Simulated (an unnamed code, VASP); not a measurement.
**Hg in VASP and in the unnamed code**

INCAR

```
ALGO = Normal
EDIFF = 1E-7
EDIFFG = -0.01
ENCUT = 500
GGA = RE
GGA_COMPAT = F
IBRION = 2
ISIF = 3
ISMEAR = -1
LASPH = T
LCHARG = F
LREAL = F
LWAVE = F
NELM = 120
NELMIN = 4
NSW = 80
PREC = Accurate
SIGMA = 0.1
```

File KPOINTS:

```
k-points
0
Gamma
  12 12 12
```

The input POSCAR:

```
Hg
1.0
   -1.7934065524      1.7934065524      1.7934065524
    1.7934065524     -1.7934065524      1.7934065524
    1.7934065524      1.7934065524     -1.7934065524
Hg
1
Direct
    0.0000000000      0.0000000000      0.0000000000
```

Input for the unnamed code:

```yaml
crystal:
  lattice:
    - [-1.7934065524, 1.7934065524, 1.7934065524]
    - [1.7934065524, -1.7934065524, 1.7934065524]
    - [1.7934065524, 1.7934065524, -1.7934065524]
  atoms:
    - { symbol: Hg, position: [0.0, 0.0, 0.0] }
hamiltonian:
  xc: revpbe
  pseudopotentials:
    kind: paw
    paw:
      Hg: "pseudopotentials/Hg.paw"
basis:
  ecutwfc: 420
  fft_grid_basis: typed
kpoints:
  mp_grid: { grid: [12, 12, 12], shift: [0, 0, 0] }
magnetization:
  spin_polarized: false
scf:
  occupations: { method: fermi_dirac, width: 0.1 }
relax:
  max_steps: 60
  f_tol: 0.01
  cell: {}
output:
  write_density: true
  write_potential: true
  elf: true
  volumetric_format: npy
```

Alike in both runs: task relaxation of cell and atoms; functional revPBE; k mesh 12 × 12 × 12; occupations fermi-dirac, width 0.1 eV; no spin polarisation.

|  | VASP | unnamed code |
| --- | --- | --- |
| version | VASP 6.6.1 | unnamed code |
| potentials or method | VASP PAW PBE potentials, release 64 (Hg_sv_GW), cutoff 500 eV | plane waves (420 eV) with PAW, scalar-relativistic |
| valence electrons in the cell | 20 | 20 |

VASP gave:

| Item | Value |
| --- | --- |
| relaxed volume (Å³/atom) | 27.53 |
| relaxed cell length with the largest relative difference (Å) | 3.295 |

**Question.** Estimate the unnamed code's values.

**Answer.** Relaxed volume (Å³/atom): 110.17; relaxed cell length with the largest relative difference (Å): 5.231.

VASP's potentials were made for PBE, not for revPBE. One of these differences is far larger than is usual between the two programs; its cause wasn't traced.

Neither program's run includes spin-orbit coupling. Noted on VASP's run: the volume moved by over 15 %.

Run times:

- unnamed code: 36 s of wall time on 2 threads of an Arm Neoverse V1.

Each time is that of a single run on a shared host, so it is rough. The unnamed code's time covers its whole relaxation, of 30 steps. The unnamed code was a development build.
